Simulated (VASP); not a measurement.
# K16AsSe7 (a cell with a defect) in VASP: notebook

Runs on K16AsSe7 (a cell with a defect). Level: PBE. Tasks: electric field gradients.

All numbers are computed with VASP 6.6.1; they aren't measurements. Logs are shortened: lines on timing, memory, paths and dates and some standing lists are left out, and cuts for length are marked.

## 1. The cell of the first run

The cell holds a defect, 24 atoms: a = 10.856 Å, b = 10.856 Å, c = 10.856 Å, α = 60.00°, β = 60.00°, γ = 60.00°.

## 2. Electric field gradients, PBE

The input, INCAR:

```
SYSTEM = K16AsSe7
PREC = Accurate
ENCUT = 400
EDIFF = 1E-8
ISMEAR = -1
SIGMA = 0.01
LREAL = .FALSE.
LASPH = .TRUE.
NELM = 120
ALGO = Normal
ISIF = 2
LWAVE = .FALSE.
LCHARG = .FALSE.
GGA = PE
LEFG = .TRUE.
NELECT = 192.0
NBANDS = 114
GGA_COMPAT = .FALSE.
```

The input, KPOINTS:

```
regular mesh
0
G
  2 2 2
  0 0 0
```

The input, POSCAR:

```
K16AsSe7
1.0
    0.0000000000      7.6760000000      7.6760000000
    7.6760000000      0.0000000000      7.6760000000
    7.6760000000      7.6760000000      0.0000000000
K As Se
16 1 7
Direct
    0.1250000000      0.1250000000      0.1250000000
    0.1250000000      0.1250000000      0.6250000000
    0.1250000000      0.6250000000      0.1250000000
    0.1250000000      0.6250000000      0.6250000000
    0.6250000000      0.1250000000      0.1250000000
    0.6250000000      0.1250000000      0.6250000000
    0.6250000000      0.6250000000      0.1250000000
    0.6250000000      0.6250000000      0.6250000000
    0.3750000000      0.3750000000      0.3750000000
    0.3750000000      0.3750000000      0.8750000000
    0.3750000000      0.8750000000      0.3750000000
    0.3750000000      0.8750000000      0.8750000000
    0.8750000000      0.3750000000      0.3750000000
    0.8750000000      0.3750000000      0.8750000000
    0.8750000000      0.8750000000      0.3750000000
    0.8750000000      0.8750000000      0.8750000000
    0.0000000000      0.0000000000      0.0000000000
    0.0000000000      0.0000000000      0.5000000000
    0.0000000000      0.5000000000      0.0000000000
    0.0000000000      0.5000000000      0.5000000000
    0.5000000000      0.0000000000      0.0000000000
    0.5000000000      0.0000000000      0.5000000000
    0.5000000000      0.5000000000      0.0000000000
    0.5000000000      0.5000000000      0.5000000000
```

Potentials or basis: VASP PAW PBE potentials, release 64 (K_sv, As, Se).

Started as:

```sh
$ cat potpaw_PBE.64/K_sv/POTCAR potpaw_PBE.64/As/POTCAR potpaw_PBE.64/Se/POTCAR > POTCAR
$ mpirun -np 1 vasp_std > vasp.out
```

OUTCAR:

```text
SYSTEM = K16AsSe7
   PREC = Accurate
   ENCUT = 400
   EDIFF = 1E-8
   ISMEAR = -1
   LREAL = .FALSE.
   LASPH = .TRUE.
   NELM = 120
   ISIF = 2
   GGA = PE
   NELECT = 192.0

 ion  position               nearest neighbor table
   1  0.125  0.125  0.125-  17 3.32
   2  0.125  0.125  0.625-  17 3.32
   3  0.125  0.625  0.125-  17 3.32
   4  0.125  0.625  0.625-
   5  0.625  0.125  0.125-  17 3.32
   6  0.625  0.125  0.625-
   7  0.625  0.625  0.125-
   8  0.625  0.625  0.625-
   9  0.375  0.375  0.375-
  10  0.375  0.375  0.875-
  11  0.375  0.875  0.375-
  12  0.375  0.875  0.875-  17 3.32
  13  0.875  0.375  0.375-
  14  0.875  0.375  0.875-  17 3.32
  15  0.875  0.875  0.375-  17 3.32
  16  0.875  0.875  0.875-  17 3.32
  17  0.000  0.000  0.000-   1 3.32   2 3.32   3 3.32   5 3.32  12 3.32  14 3.32  15 3.32  16 3.32

  18  0.000  0.000  0.500-
  19  0.000  0.500  0.000-
  20  0.000  0.500  0.500-
  21  0.500  0.000  0.000-
  22  0.500  0.000  0.500-
  23  0.500  0.500  0.000-
  24  0.500  0.500  0.500-

  LATTYP: Found a face centered cubic cell.
 ALAT       =    15.3520000000

  Lattice vectors:

 A1 = (   0.0000000000,   7.6760000000,   7.6760000000)
 A2 = (   7.6760000000,   0.0000000000,   7.6760000000)
 A3 = (   7.6760000000,   7.6760000000,   0.0000000000)

Analysis of symmetry for initial positions (statically):
=====================================================================
 Subroutine PRICEL returns:
 Original cell was already a primitive cell.

 Routine SETGRP: Setting up the symmetry group for a
 face centered cubic supercell.

 Subroutine GETGRP returns: Found 48 space group operations
 (whereof 48 operations were pure point group operations)
 out of a pool of 48 trial point group operations.

The static configuration has the point symmetry O_h .

[... 189 lines left out ...]
 k-point     1 :       0.0000    0.0000    0.0000
  band No.  band energies     occupation
      1     -30.2642      2.00000
      2     -30.2543      2.00000
      3     -30.2543      2.00000
      4     -30.2543      2.00000
      5     -30.2452      2.00000
      6     -30.2452      2.00000
[... 322 lines left out ...]
    107       4.2267      0.00000
    108       4.2267      0.00000
 [bands above 108 left out]

------------------------ aborting loop because EDIFF is reached ----------------------------------------

  FORCE on cell =-STRESS in cart. coord.  units (eV):
  Direction    XX          YY          ZZ          XY          YZ          ZX
  --------------------------------------------------------------------------------------
  -------------------------------------------------------------------------------------
  Total        7.3257160      7.3257160      7.3257160      0.0000000     -0.0000000     -0.0000000
  in kB       12.9755497     12.9755497     12.9755497      0.0000000     -0.0000000     -0.0000000
  external PRESSURE =      12.9755497 kB  Pullay stress =       0.0000000 kB

 VOLUME and BASIS-vectors are now :
 -----------------------------------------------------------------------------
  energy-cutoff  :      400.00
  volume of cell :      904.55
      direct lattice vectors                 reciprocal lattice vectors
     0.000000000  7.676000000  7.676000000    -0.065138093  0.065138093  0.065138093
     7.676000000  0.000000000  7.676000000     0.065138093 -0.065138093  0.065138093
     7.676000000  7.676000000  0.000000000     0.065138093  0.065138093 -0.065138093

 POSITION                                       TOTAL-FORCE (eV/Angst)
 -----------------------------------------------------------------------------------
      1.91900      1.91900      1.91900        -0.081528     -0.081528     -0.081528
      5.75700      5.75700      1.91900         0.081528      0.081528     -0.081528
      5.75700      1.91900      5.75700         0.081528     -0.081528      0.081528
      9.59500      5.75700      5.75700         0.030352     -0.030352     -0.030352
      1.91900      5.75700      5.75700        -0.081528      0.081528      0.081528
      5.75700      9.59500      5.75700        -0.030352      0.030352     -0.030352
[... 16 lines left out ...]
      3.83800      3.83800      7.67600        -0.000000      0.000000      0.000000
      7.67600      7.67600      7.67600        -0.000000      0.000000     -0.000000
 -----------------------------------------------------------------------------------
    total drift:                                0.000000      0.000000      0.000000

  FREE ENERGIE OF THE ION-ELECTRON SYSTEM (eV)
  ---------------------------------------------------
  free  energy   TOTEN  =       -68.9199974159 eV

  energy  without entropy=      -68.9199974159  energy(sigma->0) =      -68.91999742

 Electric field gradients (V/A^2)
---------------------------------------------------------------------
 ion       V_xx      V_yy      V_zz      V_xy      V_xz      V_yz
---------------------------------------------------------------------
   1      -0.000    -0.000     0.000    -3.160    -3.160    -3.160
   2       0.000     0.000    -0.000    -3.160     3.161     3.161
   3       0.000    -0.000     0.000     3.161    -3.160     3.161
   4       0.000    -0.000    -0.000    -0.731    -0.731     0.733
   5      -0.000     0.000     0.000     3.161     3.161    -3.160
   6      -0.000     0.000    -0.000    -0.731     0.733    -0.731
[... 16 lines left out ...]
  23      -4.541    -4.541     9.083    20.294    -0.000    -0.000
  24       0.000     0.000    -0.000    -0.000    -0.000    -0.000
---------------------------------------------------------------------

 Electric field gradients after diagonalization (V/A^2)
 (convention: |V_zz| > |V_xx| > |V_yy|)
----------------------------------------------------------------------
 ion       V_xx      V_yy      V_zz     asymmetry (V_yy - V_xx)/ V_zz
----------------------------------------------------------------------
   1       3.160     3.160    -6.319       0.000
   2       3.161     3.160    -6.321       0.000
   3       3.161     3.160    -6.321       0.000
   4      -0.733    -0.731     1.464       0.001
   5       3.161     3.160    -6.321       0.000
   6      -0.733    -0.731     1.464       0.001
[... 16 lines left out ...]
  23      15.752     9.083   -24.835       0.269
  24       0.000     0.000    -0.001       0.000
----------------------------------------------------------------------

           NMR quadrupolar parameters

 Cq : quadrupolar parameter    Cq=e*Q*V_zz/h
 eta: asymmetry parameters     (V_yy - V_xx)/ V_zz
 Q  : nuclear electric quadrupole moment in mb (millibarn)
----------------------------------------------------------------------
 ion       Cq(MHz)       eta       Q (mb)
----------------------------------------------------------------------
   1      -0.015       0.000       1.000
   2      -0.015       0.000       1.000
   3      -0.015       0.000       1.000
   4       0.004       0.001       1.000
   5      -0.015       0.000       1.000
   6       0.004       0.001       1.000
[... 16 lines left out ...]
  23      -0.060       0.269       1.000
  24      -0.000       0.000       1.000
----------------------------------------------------------------------
```

It took 6.2 min on 1 thread of Intel Xeon 6975P-C (Granite Rapids), shared host; peak memory 0.79 GiB.

Results:

- Free energy: -68.9200 eV
- Largest force: 0.141 eV/Å
- Largest electric field gradient by atom: K -6.3, +1.5 (each value once); As -0.0; Se -24.8, -0.0 (each value once) V/Å²

Forces on the atoms (eV/Å):
```
K   -0.082 -0.082 -0.082
K    0.082  0.082 -0.082
K    0.082 -0.082  0.082
K    0.030 -0.030 -0.030
K   -0.082  0.082  0.082
K   -0.030  0.030 -0.030
K   -0.030 -0.030  0.030
K    0.030  0.030  0.030
K   -0.030 -0.030 -0.030
K    0.030  0.030 -0.030
K    0.030 -0.030  0.030
K    0.082 -0.082 -0.082
K   -0.030  0.030  0.030
K   -0.082  0.082 -0.082
K   -0.082 -0.082  0.082
K    0.082  0.082  0.082
As   0.000  0.000  0.000
Se   0.000  0.000  0.000
Se   0.000  0.000  0.000
Se   0.000  0.000  0.000
Se   0.000  0.000  0.000
Se   0.000  0.000  0.000
Se   0.000  0.000  0.000
Se   0.000  0.000  0.000
```

Levels at points of the mesh, in eV from the Fermi level:
```tsv
k point	band 93	band 94	band 95	band 96	band 97	band 98	band 99	band 100
(0.00, 0.00, 0.00)	-1.88	-0.24	-0.24	-0.24	0.24	1.36	1.43	1.43
(0.50, 0.00, 0.00)	-1.89	-0.41	-0.29	-0.29	1.34	1.38	1.82	1.84
(0.50, 0.50, 0.00)	-1.90	-0.39	-0.34	-0.34	1.55	1.57	1.67	1.74
```

Electric field gradients, principal values (V/Å²):
```
 atom   least  middle  greatest (by size)
  1 K   3.160   3.160              -6.319
  2 K   3.160   3.161              -6.321
  3 K   3.160   3.161              -6.321
  4 K  -0.731  -0.733               1.464
  5 K   3.160   3.161              -6.321
  6 K  -0.731  -0.733               1.464
  7 K  -0.731  -0.733               1.464
  8 K  -0.733  -0.733               1.465
  9 K  -0.733  -0.733               1.465
 10 K  -0.731  -0.733               1.464
 11 K  -0.731  -0.733               1.464
 12 K   3.160   3.161              -6.321
 13 K  -0.731  -0.733               1.464
 14 K   3.160   3.161              -6.321
 15 K   3.160   3.161              -6.321
 16 K   3.160   3.160              -6.319
17 As   0.000   0.000               0.000
18 Se   9.083  15.753             -24.836
19 Se   9.083  15.753             -24.836
20 Se   9.083  15.752             -24.835
21 Se   9.083  15.753             -24.836
22 Se   9.083  15.752             -24.835
23 Se   9.083  15.752             -24.835
24 Se   0.000   0.000              -0.001
```

Caveat: the cell carries a net charge on a neutralising background, which shifts energy and pressure; the cell is charged against a uniform background, so pressure and absolute levels hang on convention; without QUAD_EFG the Cq values of the log hold for a quadrupole moment of 1 mb, not for the nuclei.

## 3. Electric field gradients, PBE

The input, INCAR:

```
PREC = Accurate ; ENCUT = 400
EDIFF = 1E-8 ; ISMEAR = 0
SIGMA = 0.15 ; LREAL = False
LASPH = True ; NELM = 120
ALGO = Normal ; ISIF = 2
LWAVE = False ; LCHARG = False
GGA = PE ; LEFG = True
NELECT = 192.0 ; NBANDS = 114
GGA_COMPAT = False
```

The input, KPOINTS:

```
regular mesh
0
Gamma
  2 2 2
```

POSCAR is that of step 2.

Potentials or basis: VASP PAW PBE potentials, release 64 (K_sv, As, Se).

Started as:

```sh
$ cat potpaw_PBE.64/K_sv/POTCAR potpaw_PBE.64/As/POTCAR potpaw_PBE.64/Se/POTCAR > POTCAR
$ mpirun -np 1 vasp_std > vasp.out
```

OUTCAR:

```text
PREC = Accurate
   ENCUT = 400
   EDIFF = 1E-8
   ISMEAR = 0
   LREAL = False
   LASPH = True
   NELM = 120
   ISIF = 2
   GGA = PE
   NELECT = 192.0

 ion  position               nearest neighbor table
   1  0.125  0.125  0.125-  17 3.32
   2  0.125  0.125  0.625-  17 3.32
   3  0.125  0.625  0.125-  17 3.32
   4  0.125  0.625  0.625-
   5  0.625  0.125  0.125-  17 3.32
   6  0.625  0.125  0.625-
   7  0.625  0.625  0.125-
   8  0.625  0.625  0.625-
   9  0.375  0.375  0.375-
  10  0.375  0.375  0.875-
  11  0.375  0.875  0.375-
  12  0.375  0.875  0.875-  17 3.32
  13  0.875  0.375  0.375-
  14  0.875  0.375  0.875-  17 3.32
  15  0.875  0.875  0.375-  17 3.32
  16  0.875  0.875  0.875-  17 3.32
  17  0.000  0.000  0.000-   1 3.32   2 3.32   3 3.32   5 3.32  12 3.32  14 3.32  15 3.32  16 3.32

  18  0.000  0.000  0.500-
  19  0.000  0.500  0.000-
  20  0.000  0.500  0.500-
  21  0.500  0.000  0.000-
  22  0.500  0.000  0.500-
  23  0.500  0.500  0.000-
  24  0.500  0.500  0.500-

  LATTYP: Found a face centered cubic cell.
 ALAT       =    15.3520000000
[... 591 lines left out ...]
    total drift:                                0.000000      0.000000      0.000000

  FREE ENERGIE OF THE ION-ELECTRON SYSTEM (eV)
  ---------------------------------------------------
  free  energy   TOTEN  =       -68.9204194490 eV

  energy  without entropy=      -68.9170587119  energy(sigma->0) =      -68.91873908

 Electric field gradients (V/A^2)
---------------------------------------------------------------------
 ion       V_xx      V_yy      V_zz      V_xy      V_xz      V_yz
---------------------------------------------------------------------
   1      -0.000     0.000     0.000    -3.144    -3.144    -3.144
   2       0.000     0.000    -0.000    -3.144     3.145     3.145
   3       0.000    -0.000     0.000     3.145    -3.144     3.145
   4       0.000    -0.000    -0.000    -0.726    -0.726     0.727
   5      -0.000     0.000     0.000     3.145     3.145    -3.144
   6      -0.000     0.000    -0.000    -0.726     0.727    -0.726
[... 16 lines left out ...]
  23      -4.515    -4.515     9.030    20.165    -0.000    -0.000
  24      -0.000    -0.000    -0.000    -0.000    -0.000    -0.000
---------------------------------------------------------------------

 Electric field gradients after diagonalization (V/A^2)
 (convention: |V_zz| > |V_xx| > |V_yy|)
----------------------------------------------------------------------
 ion       V_xx      V_yy      V_zz     asymmetry (V_yy - V_xx)/ V_zz
----------------------------------------------------------------------
   1       3.144     3.144    -6.288       0.000
   2       3.146     3.144    -6.289       0.000
   3       3.146     3.144    -6.289       0.000
   4      -0.727    -0.725     1.453       0.001
   5       3.146     3.144    -6.289       0.000
   6      -0.727    -0.725     1.453       0.001
[... 16 lines left out ...]
  23      15.650     9.030   -24.680       0.268
  24       0.000     0.000    -0.001       0.000
----------------------------------------------------------------------

           NMR quadrupolar parameters

 Cq : quadrupolar parameter    Cq=e*Q*V_zz/h
 eta: asymmetry parameters     (V_yy - V_xx)/ V_zz
 Q  : nuclear electric quadrupole moment in mb (millibarn)
----------------------------------------------------------------------
 ion       Cq(MHz)       eta       Q (mb)
----------------------------------------------------------------------
   1      -0.015       0.000       1.000
   2      -0.015       0.000       1.000
   3      -0.015       0.000       1.000
   4       0.004       0.001       1.000
   5      -0.015       0.000       1.000
   6       0.004       0.001       1.000
[... 16 lines left out ...]
  23      -0.060       0.268       1.000
  24      -0.000       0.000       1.000
----------------------------------------------------------------------
```

stdout:

```text
POSCAR found type information on POSCAR K AsSe
 POSCAR found :  3 types and      24 ions
 scaLAPACK will be used
 -----------------------------------------------------------------------------
|                                                                             |
|                                                                             |
|     You have a (more or less) 'large supercell' and for larger cells it     |
|     might be more efficient to use real-space projection operators.         |
|     Therefore, try LREAL= Auto in the INCAR file.                           |
|     Mind: For very accurate calculation, you might also keep the            |
|     reciprocal projection scheme (i.e. LREAL=.FALSE.).                      |
|                                                                             |
 -----------------------------------------------------------------------------

 LDA part: xc-table for (Slater+PW92), standard interpolation
 POSCAR, INCAR and KPOINTS ok, starting setup
 FFT: planning ... GRIDC
 FFT: planning ... GRID_SOFT
 FFT: planning ... GRID
 WAVECAR not read
 entering main loop
 the old and the new charge density differ
 old charge density:   191.00000 new  192.00000
    0.145E+01
ion   1

ion   2

ion   3

ion   4

ion   5

ion   6

ion   7

ion   8

ion   9

ion  10

ion  11

ion  12

ion  13

ion  14

ion  15

ion  16

ion  17

ion  18

ion  19

ion  20

ion  21

ion  22

ion  23

ion  24
```

Wall time 5.7 min (1 thread of Intel Xeon 6975P-C (Granite Rapids), shared host); peak memory 0.78 GiB.

What came out:

- Free energy: -68.9204 eV
- Largest force: 0.140 eV/Å
- Largest electric field gradient by atom: K -6.3, +1.5 (each value once); As -0.0; Se -24.7, -0.0 (each value once) V/Å²

Forces in eV/Å, atoms in the order of the input:
```
K   -0.081 -0.081 -0.081
K    0.081  0.081 -0.081
K    0.081 -0.081  0.081
K    0.030 -0.030 -0.030
K   -0.081  0.081  0.081
K   -0.030  0.030 -0.030
K   -0.030 -0.030  0.030
K    0.030  0.030  0.030
K   -0.030 -0.030 -0.030
K    0.030  0.030 -0.030
K    0.030 -0.030  0.030
K    0.081 -0.081 -0.081
K   -0.030  0.030  0.030
K   -0.081  0.081 -0.081
K   -0.081 -0.081  0.081
K    0.081  0.081  0.081
As   0.000  0.000  0.000
Se   0.000  0.000  0.000
Se   0.000  0.000  0.000
Se   0.000  0.000  0.000
Se   0.000  0.000  0.000
Se   0.000  0.000  0.000
Se   0.000  0.000  0.000
Se   0.000  0.000  0.000
```

Levels at points of the mesh, in eV from the Fermi level:
| k point | band 92 | band 93 | band 94 | band 95 | band 96 | band 97 | band 98 | band 99 | band 100 | band 101 |
| --- | --- | --- | --- | --- | --- | --- | --- | --- | --- | --- |
| (0.00, 0.00, 0.00) | -1.91 | -1.91 | -0.28 | -0.28 | -0.28 | 0.21 | 1.33 | 1.39 | 1.39 | 2.54 |
| (0.50, 0.00, 0.00) | -1.99 | -1.92 | -0.45 | -0.32 | -0.32 | 1.31 | 1.35 | 1.79 | 1.81 | 1.87 |
| (0.50, 0.50, 0.00) | -2.01 | -1.93 | -0.42 | -0.37 | -0.37 | 1.52 | 1.54 | 1.64 | 1.71 | 1.97 |

Electric field gradients, principal values (V/Å²):
```tsv
atom	least	middle	greatest (by size)
1 K	3.144	3.144	-6.288
2 K	3.144	3.146	-6.289
3 K	3.144	3.146	-6.289
4 K	-0.725	-0.727	1.453
5 K	3.144	3.146	-6.289
6 K	-0.725	-0.727	1.453
7 K	-0.725	-0.727	1.453
8 K	-0.727	-0.727	1.454
9 K	-0.727	-0.727	1.454
10 K	-0.725	-0.727	1.453
11 K	-0.725	-0.727	1.453
12 K	3.144	3.146	-6.289
13 K	-0.725	-0.727	1.453
14 K	3.144	3.146	-6.289
15 K	3.144	3.146	-6.289
16 K	3.144	3.144	-6.288
17 As	0.000	0.000	0.000
18 Se	9.030	15.651	-24.681
19 Se	9.030	15.651	-24.681
20 Se	9.030	15.650	-24.680
21 Se	9.030	15.651	-24.681
22 Se	9.030	15.650	-24.680
23 Se	9.030	15.650	-24.680
24 Se	0.000	0.000	-0.001
```

Caveat: the cell carries a net charge on a neutralising background, which shifts energy and pressure; the cell is charged against a uniform background, so pressure and absolute levels hang on convention; without QUAD_EFG the Cq values of the log hold for a quadrupole moment of 1 mb, not for the nuclei.
